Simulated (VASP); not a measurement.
# Ti (C2/m) in VASP: single point with PBEsol

Aim: the single point of Ti with PBEsol.

All numbers are computed with VASP 6.6.1; they aren't measurements. Logs are shortened: lines on timing, memory, paths and dates and some standing lists are left out, and cuts for length are marked.

### 1 The cell of the first run

The typed cell holds 1 atom: a = 2.949 Å, b = 2.949 Å, c = 2.854 Å, α = 90.00°, β = 59.00°, γ = 120.00°.

### 2 Single point, PBEsol

INCAR

```
SYSTEM = Ti
ALGO = Normal
EDIFF = 1E-6
ENCUT = 500
GGA = PS
GGA_COMPAT = .FALSE.
ISIF = 2
ISMEAR = 0
LASPH = .TRUE.
LCHARG = .TRUE.
LELF = .TRUE.
LREAL = .FALSE.
LVHAR = .TRUE.
LWAVE = .FALSE.
NBANDS = 12
NELM = 120
PREC = Accurate
SIGMA = 0.1
```

KPOINTS

```
k-points
0
G
  12 12 15
  0 0 0
```

POSCAR

```
Ti
1.0
    2.9489241659     -0.0000009937     -0.0031860562
   -1.4744629435      2.5538447321      0.0000000000
    1.4720150289      0.8498682732      2.2920854876
Ti
1
Direct
    0.0000000000      0.0000000000      0.0000000000
```

Potentials or basis: VASP PAW PBE potentials, release 64 (Ti_sv).

The run is started by

```
cat potpaw_PBE.64/Ti_sv/POTCAR > POTCAR
mpirun -np 1 vasp_std > vasp.out
```

OUTCAR:

```text
SYSTEM = Ti
   EDIFF = 1E-6
   ENCUT = 500
   GGA = PS
   ISIF = 2
   ISMEAR = 0
   LASPH = .TRUE.
   LREAL = .FALSE.
   NELM = 120
   PREC = Accurate

 ion  position               nearest neighbor table
   1  0.000  0.000  0.000-

  LATTYP: Found a base centered monoclinic cell.
 ALAT       =     4.8980685409
 B/A-ratio  =     0.6020589264
 C/A-ratio  =     0.5825872352
 COS(beta)  =    -0.5450714576

  Lattice vectors:

 A1 = (   1.4769091370,  -0.8498692669,  -2.2952715438)
 A2 = (   0.0024461935,   1.7039754652,  -2.2952715438)
 A3 = (   1.4720150289,   0.8498682732,   2.2920854876)

Analysis of symmetry for initial positions (statically):
=====================================================================
 Subroutine PRICEL returns:
 Original cell was already a primitive cell.

 Routine SETGRP: Setting up the symmetry group for a
 base centered monoclinic supercell.

 Subroutine GETGRP returns: Found  4 space group operations
 (whereof  4 operations were pure point group operations)
 out of a pool of  4 trial point group operations.

The static configuration has the point symmetry C_2h.

Analysis of symmetry for dynamics (positions and initial velocities):
=====================================================================
 Subroutine PRICEL returns:
 Original cell was already a primitive cell.

 Routine SETGRP: Setting up the symmetry group for a
 base centered monoclinic supercell.

 Subroutine GETGRP returns: Found  4 space group operations
 (whereof  4 operations were pure point group operations)
 out of a pool of  4 trial point group operations.

The dynamic configuration has the point symmetry C_2h.

 Subroutine INISYM returns: Found  4 space group operations
 (whereof  4 operations are pure point group operations),
 and found     1 'primitive' translations

----------------------------------------------------------------------------------------

                                     Primitive cell

  volume of cell :      17.2779

  direct lattice vectors                    reciprocal lattice vectors
     2.948924166 -0.000000994 -0.003186056     0.338793352  0.195602433 -0.290104890
    -1.474462944  2.553844732  0.000000000    -0.000156585  0.391476079 -0.145052445
     1.472015029  0.849868273  2.292085488     0.000470931  0.000271892  0.435880649

  length of vectors
     2.948925887  2.948925887  2.853552209     0.487033977  0.417485038  0.435880988

  position of ions in fractional coordinates (direct lattice)
     0.000000000  0.000000000  0.000000000

  ion indices of the primitive-cell ions
   primitive index   ion index
                 1           1

----------------------------------------------------------------------------------------

 KPOINTS: k-points

Automatic generation of k-mesh.
 Grid dimensions read from file:
 generate k-points for:   12   12   15

 Generating k-lattice:

  Cartesian coordinates                     Fractional coordinates (reciprocal lattice)
     0.028232779  0.016300203 -0.024175408     0.083333333  0.000000000 -0.000000000
    -0.000013049  0.032623007 -0.012087704     0.000000000  0.083333333  0.000000000
     0.000031395  0.000018126  0.029058710     0.000000000 -0.000000000  0.066666667

  Length of vectors
     0.040586165  0.034790420  0.029058733

  Shift w.r.t. Gamma in fractional coordinates (k-lattice)
     0.000000000  0.000000000  0.000000000

 Subroutine IBZKPT returns following result:
 ===========================================

 Found    589 irreducible k-points:

 Following reciprocal coordinates:
            Coordinates               Weight
  0.000000  0.000000  0.000000      1.000000
  0.083333  0.000000  0.000000      2.000000
  0.166667  0.000000 -0.000000      2.000000
  0.250000  0.000000 -0.000000      2.000000
  0.333333 -0.000000 -0.000000      2.000000
  0.416667  0.000000  0.000000      2.000000
[... 16 lines left out ...]
  0.166667  0.250000 -0.000000      4.000000
  0.250000  0.250000 -0.000000      4.000000
 [... further k-points ...]
   k-points           NKPTS =    589   k-points in BZ     NKDIM =    589   number of bands    NBANDS=     12
   number of dos      NEDOS =    301   number of ions     NIONS =      1
   total plane-waves  NPLWV =  13824
   dimension x,y,z NGX =    24 NGY =   24 NGZ =   24
   dimension x,y,z NGXF=    48 NGYF=   48 NGZF=   48
   ions per type =               1
   NGX,Y,Z   is equivalent  to a cutoff of  13.53, 13.53, 13.98 a.u.
   NGXF,Y,Z  is equivalent  to a cutoff of  27.06, 27.06, 27.96 a.u.
 SYSTEM =  Ti
   PREC   = accura    normal or accurate (medium, high low for compatibility)
   ISTART =      0    job   : 0-new  1-cont  2-samecut
   ICHARG =      2    charge: 1-file 2-atom 10-const
   ISPIN  =      1    spin polarized calculation?
   LNONCOLLINEAR =      F non collinear calculations
   LSORBIT =      F    spin-orbit coupling
   LASPH  =      T    aspherical Exc in radial PAW
   ENCUT  =  500.0 eV  36.75 Ry    6.06 a.u.   5.38  5.38  5.20*2*pi/ulx,y,z
   NELM   =    120;   NELMIN=  2; NELMDL= -5     # of ELM steps
   EDIFF  = 0.1E-05   stopping-criterion for ELM
   LREAL  =      F    real-space projection
   EDIFFG = 0.1E-04   stopping-criterion for IOM
   NSW    =      0    number of steps for IOM
   IBRION =     -1    ionic relax: 0-MD 1-quasi-New 2-CG
   NFREE  =      0    steps in history (QN), initial steepest desc. (CG)
   ISIF   =      2    stress and relaxation
   ISYM   =      2    0-nonsym 1-usesym 2-fastsym
   POTIM  = 0.5000    time-step for ionic-motion
   TEBEG  =    0.0;   TEEND  =   0.0 temperature during run
   PSTRESS=    0.0 pullay stress
   NELECT =      12.0000    total number of electrons
   NUPDOWN=      -1.0000    fix difference up-down
   EMIN   =  10.00;   EMAX   =-10.00  energy-range for DOS
   EFERMI =   0.00;   METHOD = LEGACY
   ISMEAR =     0;   SIGMA  =   0.10  broadening in eV -4-tet -1-fermi 0-gaus
   EFERMI_NEDOS =   21; number of points for ismear=-14 and -15
   IALGO  =     38    algorithm
   IMIX   =      4    mixing-type and parameters
     AMIX     =   0.40;   BMIX     =  1.00
     AMIX_MAG =   1.60;   BMIX_MAG =  1.00
  volume/ion in A,a.u.               =      17.28       116.60
  Fermi-wavevector in a.u.,A,eV,Ry     =   1.449790  2.739706 28.597965  2.101891
  Thomas-Fermi vector in A             =   2.567476
   LORBIT       =      0    0 simple, 1 ext, 2 COOP (PROOUT), +10 PAW based schemes
   GGA     = PS    functional components
   LHFCALC =     F    Hartree Fock is set to
   AEXX    =    0.0000 exact exchange contribution
   IVDW    =     0    specifies the selected vdW correction
   LEPSILON=     F    determine dielectric tensor
   LRPA    =     F    only Hartree local field effects (RPA)
 non-spin polarized calculation
 Gauss-broadening in eV      SIGMA  =   0.10
  energy-cutoff  :      500.00
  volume of cell :       17.28
 maximum number of plane-waves:       459
 NGX is ok and might be reduce to    24

 number of electron      11.9999998 magnetization

 Free energy of the ion-electron system (eV)
  ---------------------------------------------------
  ext. energy  EPLUGINS =         0.00000000
  ---------------------------------------------------
  free energy    TOTEN  =        -8.26977460 eV

  energy without entropy =       -8.26121961  energy(sigma->0) =       -8.26549710

 E-fermi :   8.1470     XC(G=0): -11.6596

 val. band max:        8.1458654550   @ k =   0.0000   0.0833   0.3333
 cond. band min:       8.1491437312   @ k =   0.2500   0.0000   0.2667
 fundamental gap:      0.0032782762
 Fermi energy:         8.1470393169

 k-point     1 :       0.0000    0.0000    0.0000
  band No.  band energies     occupation
      1     -48.3211      2.00000
      2     -24.2857      2.00000
      3     -24.2833      2.00000
      4     -24.2288      2.00000
      5       2.0417      2.00000
      6       8.8415      0.00000
      7       8.8417      0.00000
      8       9.3626      0.00000
      9      10.6791      0.00000
     10      10.6935      0.00000
     11      23.4006      0.00000
     12      27.4540      0.00000

 k-point     2 :       0.0833    0.0000    0.0000
  band No.  band energies     occupation
      1     -48.3098      2.00000
      2     -24.3198      2.00000
      3     -24.3031      2.00000
      4     -24.2547      2.00000
      5       2.3409      2.00000
      6       8.7077      0.00000
      7       8.9838      0.00000
      8       9.4033      0.00000
      9      10.4620      0.00000
     10      10.7570      0.00000
     11      23.6547      0.00000
     12      26.5468      0.00000

 k-point     3 :       0.1667    0.0000   -0.0000
  band No.  band energies     occupation
      1     -48.2788      2.00000
      2     -24.4384      2.00000
      3     -24.3506      2.00000
      4     -24.3037      2.00000
      5       3.1805      2.00000
      6       8.2146      0.33951
      7       9.4025      0.00000
      8       9.6865      0.00000
      9       9.9348      0.00000
     10      10.9345      0.00000
     11      24.2245      0.00000
     12      25.1415      0.00000
[... 286 lines left out ...]
 k-point    23 :       0.1667    0.2500   -0.0000
  band No.  band energies     occupation
      1     -48.2028      2.00000
      2     -24.8210      2.00000
      3     -24.4207      2.00000
      4     -24.3667      2.00000
      5       5.5900      2.00000
      6       7.5274      2.00000
      7       8.5576      0.00000
      8       9.7975      0.00000
      9      11.5964      0.00000
     10      11.8155      0.00000
     11      18.1555      0.00000
     12      23.1756      0.00000

 k-point    24 :       0.2500    0.2500   -0.0000
  band No.  band energies     occupation
      1     -48.1759      2.00000
      2     -24.8447      2.00000
      3     -24.5376      2.00000
      4     -24.4021      2.00000
      5       6.2737      2.00000
      6       7.0633      2.00000
      7       8.5398      0.00000
      8      10.2589      0.00000
      9      11.8384      0.00000
     10      13.1095      0.00000
     11      16.9380      0.00000
     12      21.1720      0.00000

 [... further k-points ...]

------------------------ aborting loop because EDIFF is reached ----------------------------------------

  FORCE on cell =-STRESS in cart. coord.  units (eV):
  Direction    XX          YY          ZZ          XY          YZ          ZX
  --------------------------------------------------------------------------------------
  -------------------------------------------------------------------------------------
  Total       -0.6323767     -0.6455703     -0.0330933      0.0114260     -0.0017420     -0.0030174
  in kB      -58.6402788    -59.8637239     -3.0687384      1.0595345     -0.1615400     -0.2797991
  external PRESSURE =     -40.5242470 kB  Pullay stress =       0.0000000 kB

 VOLUME and BASIS-vectors are now :
 -----------------------------------------------------------------------------
  energy-cutoff  :      500.00
  volume of cell :       17.28
      direct lattice vectors                 reciprocal lattice vectors
     2.948924166 -0.000000994 -0.003186056     0.338793352  0.195602433 -0.290104890
    -1.474462944  2.553844732  0.000000000    -0.000156585  0.391476079 -0.145052445
     1.472015029  0.849868273  2.292085488     0.000470931  0.000271892  0.435880649

 POSITION                                       TOTAL-FORCE (eV/Angst)
 -----------------------------------------------------------------------------------
      0.00000      0.00000      0.00000         0.000000      0.000000      0.000000
 -----------------------------------------------------------------------------------
    total drift:                                0.000000      0.000000      0.000000

  FREE ENERGIE OF THE ION-ELECTRON SYSTEM (eV)
  ---------------------------------------------------
  free  energy   TOTEN  =        -8.2697745962 eV

  energy  without entropy=       -8.2612196135  energy(sigma->0) =       -8.26549710
```

It took 3.3 min on 1 thread of Intel Xeon 8481C, shared host; peak memory 0.23 GiB.

What came out:

```yaml
Free_energy: -8.2698 eV
Pressure: -4.1 GPa
Band_gap_on_the_k_mesh: zero (bands 6 and 7 overlap by 1.27 eV)
```

Levels at points of the mesh, in eV from the Fermi level:
```tsv
k point	band 2	band 3	band 4	band 5	band 6	band 7	band 8	band 9	band 10	band 11
(0.00, 0.00, 0.00)	-32.43	-32.43	-32.38	-6.11	0.69	0.69	1.22	2.53	2.55	15.25
(0.50, 0.00, 0.00)	-33.06	-32.69	-32.62	-2.60	-1.72	2.86	3.55	3.88	3.95	10.60
(0.00, 0.50, 0.00)	-33.10	-32.50	-32.47	-2.62	0.52	0.52	1.07	3.45	3.70	8.08
```

Caveat: the stress differs along the axes, from -6 to -0 GPa; the PAW data sets were made with another functional, which shifts forces and pressure a little.
